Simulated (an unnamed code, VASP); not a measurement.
## SrVO3 in VASP and in the unnamed code

```
CELL_PARAMETERS angstrom
3.84090 0.00000 0.00000
0.00000 3.84090 0.00000
0.00000 0.00000 3.84090
ATOMIC_POSITIONS crystal
Sr 0.50000 0.50000 0.50000
V 0.00000 0.00000 0.00000
O 0.50000 0.00000 0.00000
O 0.00000 0.50000 0.00000
O 0.00000 0.00000 0.50000
```

Alike in both runs: task single point; functional r2SCAN; k mesh 10 × 10 × 10; occupations gaussian, width 0.1 eV; collinear spin.

|  | VASP | unnamed code |
| --- | --- | --- |
| version | VASP 6.6.1 | unnamed code |
| potentials or method | VASP PAW PBE potentials, release 64 (Sr_sv, V_sv, O) | scalar-relativistic, plane waves, PAW |
| plane-wave cutoff (eV) | 520 | 500 |
| valence electrons in the cell | 41 | 41 |

The unnamed code gave:

```
gap on the k mesh at the Fermi level (eV)                     : none
pressure (GPa)                                                : 0.0
net moment per atom (μB)                                      : 0.20
size of the moment on the site where the two differ most (μB) : 0.82
```

Q: Which values does VASP return?

A: gap on the k mesh at the Fermi level (eV): none; pressure (GPa): -0.3; net moment per atom (μB): 0.11; size of the moment on the site where the two differ most (μB): 0.60.

VASP's potentials were made for PBE, not for r2SCAN. Site moments also hang on the region over which each program counts them. A gap of «none» marks a metal or a gap that the smearing closes. The unnamed code's warnings: stability check not made.

Cost of the runs:

|  | VASP | unnamed code |
| --- | --- | --- |
| wall time | not given | 175 s |
| run on | 1 core | 1 thread |
| processor | Intel Xeon 6975P-C (Granite Rapids) | Arm Neoverse N1 |
| launch command | `mpirun -np 1 vasp_std > vasp.out` | `dft run input.yaml --threads 1 --pin off --max-ram 2560MiB --backend cpu --events-out ev --progress --plain --runs-dir out` |

Each time is that of a single run on a host shared with other jobs, which can slow it. A time includes anything else that the run computed. The unnamed code was a development build. These times show the scale of the cost.
